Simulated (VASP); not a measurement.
# In3GaP4 (P-43m) in VASP: a series of runs

Runs on In3GaP4. Level: PBE. Tasks: single point.

Everything below comes from runs of VASP 6.6.1. Logs are shortened: lines on timing, memory, paths and dates and some standing lists are left out, and cuts for length are marked.

**1. The cell of the first run**

The structure is cubic, space group P-43m (No. 215). The conventional cell has a = 5.846 Å, b = 5.846 Å, c = 5.846 Å, α = 90.00°, β = 90.00°, γ = 90.00°. Within 3.4 Å of In (site symmetry -42m) lie 4 P at 2.57 Å. Within 3.2 Å of Ga (site symmetry -43m) lie 4 P at 2.42 Å. Within 3.2 Å of P (site symmetry 3m) lie 1 Ga at 2.42 Å and 3 In at 2.57 Å.

**2. Single point, PBE**

File INCAR:

```
PREC = Accurate
ENCUT = 520
EDIFF = 1E-6
ISMEAR = 0
SIGMA = 0.1
LREAL = F
LASPH = T
NELM = 60
ALGO = Normal
ISIF = 2
LWAVE = F
LCHARG = F
GGA = PE
NBANDS = 46
```

File KPOINTS:

```
Automatic mesh
0
Gamma
  4 4 4
```

File POSCAR:

```
In3GaP4
1.0
    5.8461725000      0.0000000000      0.0000000000
    0.0000000000      5.8461725000      0.0000000000
    0.0000000000      0.0000000000      5.8461725000
In Ga P
3 1 4
Direct
    0.5000000000      0.0000000000      0.5000000000
    0.5000000000      0.5000000000      0.0000000000
    0.0000000000      0.5000000000      0.5000000000
    0.0000000000      0.0000000000      0.0000000000
    0.2390280000      0.7609720000      0.7609720000
    0.2390280000      0.2390280000      0.2390280000
    0.7609720000      0.7609720000      0.2390280000
    0.7609720000      0.2390280000      0.7609720000
```

Potentials or basis: VASP PAW PBE potentials, release 64 (In_d, Ga_d, P).

The run is started by

```console
$ cat potpaw_PBE.64/In_d/POTCAR potpaw_PBE.64/Ga_d/POTCAR potpaw_PBE.64/P/POTCAR > POTCAR
$ mpirun -np 1 vasp_std > vasp.out
```

OUTCAR:

```text
PREC = Accurate
   ENCUT = 520
   EDIFF = 1E-6
   ISMEAR = 0
   LREAL = F
   LASPH = T
   NELM = 60
   ISIF = 2
   GGA = PE

 ion  position               nearest neighbor table
   1  0.500  0.000  0.500-   5 2.57   6 2.57   7 2.57   8 2.57
   2  0.500  0.500  0.000-   5 2.57   6 2.57   7 2.57   8 2.57
   3  0.000  0.500  0.500-   5 2.57   6 2.57   7 2.57   8 2.57
   4  0.000  0.000  0.000-   5 2.42   6 2.42   7 2.42   8 2.42
   5  0.239  0.761  0.761-   4 2.42   2 2.57   3 2.57   1 2.57
   6  0.239  0.239  0.239-   4 2.42   2 2.57   3 2.57   1 2.57
   7  0.761  0.761  0.239-   4 2.42   2 2.57   3 2.57   1 2.57
   8  0.761  0.239  0.761-   4 2.42   2 2.57   3 2.57   1 2.57

  LATTYP: Found a simple cubic cell.
 ALAT       =     5.8461725000

  Lattice vectors:

 A1 = (   5.8461725000,   0.0000000000,   0.0000000000)
 A2 = (   0.0000000000,   5.8461725000,   0.0000000000)
 A3 = (   0.0000000000,   0.0000000000,   5.8461725000)

Analysis of symmetry for initial positions (statically):
=====================================================================
 Subroutine PRICEL returns:
 Original cell was already a primitive cell.

 Routine SETGRP: Setting up the symmetry group for a
 simple cubic supercell.

 Subroutine GETGRP returns: Found 24 space group operations
 (whereof 24 operations were pure point group operations)
 out of a pool of 48 trial point group operations.

The static configuration has the point symmetry T_d .

Analysis of symmetry for dynamics (positions and initial velocities):
=====================================================================
 Subroutine PRICEL returns:
 Original cell was already a primitive cell.

 Routine SETGRP: Setting up the symmetry group for a
 simple cubic supercell.

 Subroutine GETGRP returns: Found 24 space group operations
 (whereof 24 operations were pure point group operations)
 out of a pool of 48 trial point group operations.

The dynamic configuration has the point symmetry T_d .

 Subroutine INISYM returns: Found 24 space group operations
 (whereof 24 operations are pure point group operations),
 and found     1 'primitive' translations

----------------------------------------------------------------------------------------

                                     Primitive cell

  volume of cell :     199.8089

  direct lattice vectors                    reciprocal lattice vectors
     5.846172500  0.000000000  0.000000000     0.171052086  0.000000000  0.000000000
     0.000000000  5.846172500  0.000000000     0.000000000  0.171052086  0.000000000
     0.000000000  0.000000000  5.846172500     0.000000000  0.000000000  0.171052086

  length of vectors
     5.846172500  5.846172500  5.846172500     0.171052086  0.171052086  0.171052086

  position of ions in fractional coordinates (direct lattice)
     0.500000000  0.000000000  0.500000000
     0.500000000  0.500000000  0.000000000
     0.000000000  0.500000000  0.500000000
     0.000000000  0.000000000  0.000000000
     0.239028000  0.760972000  0.760972000
     0.239028000  0.239028000  0.239028000
     0.760972000  0.760972000  0.239028000
     0.760972000  0.239028000  0.760972000

  ion indices of the primitive-cell ions
   primitive index   ion index
                 1           1
                 2           2
                 3           3
                 4           4
                 5           5
                 6           6
                 7           7
                 8           8

----------------------------------------------------------------------------------------

 KPOINTS: Automatic mesh

Automatic generation of k-mesh.
 Grid dimensions read from file:
 generate k-points for:    4    4    4

 Generating k-lattice:

  Cartesian coordinates                     Fractional coordinates (reciprocal lattice)
     0.042763021  0.000000000  0.000000000     0.250000000  0.000000000  0.000000000
     0.000000000  0.042763021  0.000000000     0.000000000  0.250000000  0.000000000
     0.000000000  0.000000000  0.042763021     0.000000000  0.000000000  0.250000000

  Length of vectors
     0.042763021  0.042763021  0.042763021

  Shift w.r.t. Gamma in fractional coordinates (k-lattice)
     0.000000000  0.000000000  0.000000000

 Subroutine IBZKPT returns following result:
 ===========================================

 Found     10 irreducible k-points:

 Following reciprocal coordinates:
            Coordinates               Weight
  0.000000  0.000000  0.000000      1.000000
  0.250000  0.000000  0.000000      6.000000
  0.500000  0.000000  0.000000      3.000000
  0.250000  0.250000  0.000000     12.000000
  0.500000  0.250000  0.000000     12.000000
  0.500000  0.500000  0.000000      3.000000
  0.250000  0.250000  0.250000      8.000000
  0.500000  0.250000  0.250000     12.000000
  0.500000  0.500000  0.250000      6.000000
  0.500000  0.500000  0.500000      1.000000
   k-points           NKPTS =     10   k-points in BZ     NKDIM =     10   number of bands    NBANDS=     46
   number of dos      NEDOS =    301   number of ions     NIONS =      8
   total plane-waves  NPLWV = 110592
   dimension x,y,z NGX =    48 NGY =   48 NGZ =   48
   dimension x,y,z NGXF=    96 NGYF=   96 NGZF=   96
   ions per type =               3   1   4
   NGX,Y,Z   is equivalent  to a cutoff of  13.65, 13.65, 13.65 a.u.
   NGXF,Y,Z  is equivalent  to a cutoff of  27.30, 27.30, 27.30 a.u.
 SYSTEM =  unknown system
   PREC   = accura    normal or accurate (medium, high low for compatibility)
   ISTART =      0    job   : 0-new  1-cont  2-samecut
   ICHARG =      2    charge: 1-file 2-atom 10-const
   ISPIN  =      1    spin polarized calculation?
   LNONCOLLINEAR =      F non collinear calculations
   LSORBIT =      F    spin-orbit coupling
   LASPH  =      T    aspherical Exc in radial PAW
   ENCUT  =  520.0 eV  38.22 Ry    6.18 a.u.  10.87 10.87 10.87*2*pi/ulx,y,z
   NELM   =     60;   NELMIN=  2; NELMDL= -5     # of ELM steps
   EDIFF  = 0.1E-05   stopping-criterion for ELM
   LREAL  =      F    real-space projection
   EDIFFG = 0.1E-04   stopping-criterion for IOM
   NSW    =      0    number of steps for IOM
   IBRION =     -1    ionic relax: 0-MD 1-quasi-New 2-CG
   NFREE  =      0    steps in history (QN), initial steepest desc. (CG)
   ISIF   =      2    stress and relaxation
   ISYM   =      2    0-nonsym 1-usesym 2-fastsym
   POTIM  = 0.5000    time-step for ionic-motion
   TEBEG  =    0.0;   TEEND  =   0.0 temperature during run
   PSTRESS=    0.0 pullay stress
   NELECT =      72.0000    total number of electrons
   NUPDOWN=      -1.0000    fix difference up-down
   EMIN   =  10.00;   EMAX   =-10.00  energy-range for DOS
   EFERMI =   0.00;   METHOD = LEGACY
   ISMEAR =     0;   SIGMA  =   0.10  broadening in eV -4-tet -1-fermi 0-gaus
   EFERMI_NEDOS =   21; number of points for ismear=-14 and -15
   IALGO  =     38    algorithm
   IMIX   =      4    mixing-type and parameters
     AMIX     =   0.40;   BMIX     =  1.00
     AMIX_MAG =   1.60;   BMIX_MAG =  1.00
  volume/ion in A,a.u.               =      24.98       168.55
  Fermi-wavevector in a.u.,A,eV,Ry     =   1.164968  2.201471 18.465156  1.357151
  Thomas-Fermi vector in A             =   2.301500
   LORBIT       =      0    0 simple, 1 ext, 2 COOP (PROOUT), +10 PAW based schemes
   GGA     = PE    functional components
   LHFCALC =     F    Hartree Fock is set to
   AEXX    =    0.0000 exact exchange contribution
   IVDW    =     0    specifies the selected vdW correction
   LEPSILON=     F    determine dielectric tensor
   LRPA    =     F    only Hartree local field effects (RPA)
 non-spin polarized calculation
 Gauss-broadening in eV      SIGMA  =   0.10
  energy-cutoff  :      520.00
  volume of cell :      199.81
 maximum number of plane-waves:      5449
 NGX is ok and might be reduce to    48

 number of electron      71.9999970 magnetization

 Free energy of the ion-electron system (eV)
  ---------------------------------------------------
  ext. energy  EPLUGINS =         0.00000000
  ---------------------------------------------------
  free energy    TOTEN  =       -34.20782803 eV

  energy without entropy =      -34.20782778  energy(sigma->0) =      -34.20782791

 E-fermi :   4.9372     XC(G=0):  -9.2186

 val. band max:        4.6221014439   @ k =   0.0000   0.0000   0.0000
 cond. band min:       5.2353137975   @ k =   0.0000   0.0000   0.0000
 fundamental gap:      0.6132123537
 Fermi energy:         4.9372487404

 k-point     1 :       0.0000    0.0000    0.0000
  band No.  band energies     occupation
      1      -9.9187      2.00000
      2      -9.9187      2.00000
      3      -9.9187      2.00000
      4      -9.8330      2.00000
      5      -9.8330      2.00000
      6      -9.5799      2.00000
[... 38 lines left out ...]
     45       8.7042      0.00000
     46       8.7042      0.00000

 k-point     2 :       0.2500    0.0000    0.0000
  band No.  band energies     occupation
      1      -9.9168      2.00000
      2      -9.9163      2.00000
      3      -9.9163      2.00000
      4      -9.8327      2.00000
      5      -9.8324      2.00000
      6      -9.5747      2.00000
[... 38 lines left out ...]
     45       9.4435      0.00000
     46       9.4435      0.00000

 k-point     3 :       0.5000    0.0000    0.0000
  band No.  band energies     occupation
      1      -9.9149      2.00000
      2      -9.9138      2.00000
      3      -9.9138      2.00000
      4      -9.8323      2.00000
      5      -9.8318      2.00000
      6      -9.5680      2.00000
[... 332 lines left out ...]
     45       9.6217      0.00000
     46       9.7451      0.00000

 k-point    10 :       0.5000    0.5000    0.5000
  band No.  band energies     occupation
      1      -9.9139      2.00000
      2      -9.9139      2.00000
      3      -9.9139      2.00000
      4      -9.8324      2.00000
      5      -9.8324      2.00000
      6      -9.5917      2.00000
[... 38 lines left out ...]
     45       9.2986      0.00000
     46       9.6786      0.00000

------------------------ aborting loop because EDIFF is reached ----------------------------------------

  FORCE on cell =-STRESS in cart. coord.  units (eV):
  Direction    XX          YY          ZZ          XY          YZ          ZX
  --------------------------------------------------------------------------------------
  -------------------------------------------------------------------------------------
  Total       -0.0964547     -0.0964547     -0.0964547      0.0000000     -0.0000000      0.0000000
  in kB       -0.7734265     -0.7734265     -0.7734265      0.0000000     -0.0000000      0.0000000
  external PRESSURE =      -0.7734265 kB  Pullay stress =       0.0000000 kB

 VOLUME and BASIS-vectors are now :
 -----------------------------------------------------------------------------
  energy-cutoff  :      520.00
  volume of cell :      199.81
      direct lattice vectors                 reciprocal lattice vectors
     5.846172500  0.000000000  0.000000000     0.171052086  0.000000000  0.000000000
     0.000000000  5.846172500  0.000000000     0.000000000  0.171052086  0.000000000
     0.000000000  0.000000000  5.846172500     0.000000000  0.000000000  0.171052086

 POSITION                                       TOTAL-FORCE (eV/Angst)
 -----------------------------------------------------------------------------------
      2.92309      0.00000      2.92309        -0.000000      0.000000      0.000000
      2.92309      2.92309      0.00000        -0.000000      0.000000      0.000000
      0.00000      2.92309      2.92309        -0.000000      0.000000      0.000000
      0.00000      0.00000      0.00000        -0.000000      0.000000      0.000000
      1.39740      4.44877      4.44877         0.010821     -0.010821     -0.010821
      1.39740      1.39740      1.39740         0.010821      0.010821      0.010821
      4.44877      4.44877      1.39740        -0.010821     -0.010821      0.010821
      4.44877      1.39740      4.44877        -0.010821      0.010821     -0.010821
 -----------------------------------------------------------------------------------
    total drift:                               -0.000000     -0.000000     -0.000000

  FREE ENERGIE OF THE ION-ELECTRON SYSTEM (eV)
  ---------------------------------------------------
  free  energy   TOTEN  =       -34.2078280314 eV

  energy  without entropy=      -34.2078277807  energy(sigma->0) =      -34.20782791
```

Run time: 2.1 min. Hardware: 1 thread of AMD EPYC 9755, shared host; peak memory 0.34 GiB.

What came out:

| Item | Value |
| --- | --- |
| Free energy | -34.2078 eV |
| Pressure | -0.1 GPa |
| Largest force | 0.019 eV/Å |
| Band gap on the k mesh | 0.61 eV |

Forces in eV/Å, atoms in the order of the input:
```
In   0.000  0.000  0.000
In   0.000  0.000  0.000
In   0.000  0.000  0.000
Ga   0.000  0.000  0.000
P    0.011 -0.011 -0.011
P    0.011  0.011  0.011
P   -0.011 -0.011  0.011
P   -0.011  0.011 -0.011
```

Caveat: semilocal functionals underestimate gaps, and a narrow one can read as zero; spin-orbit coupling is left out, which moves the levels of the heavy elements.

(Continued in part 2 of 2.)
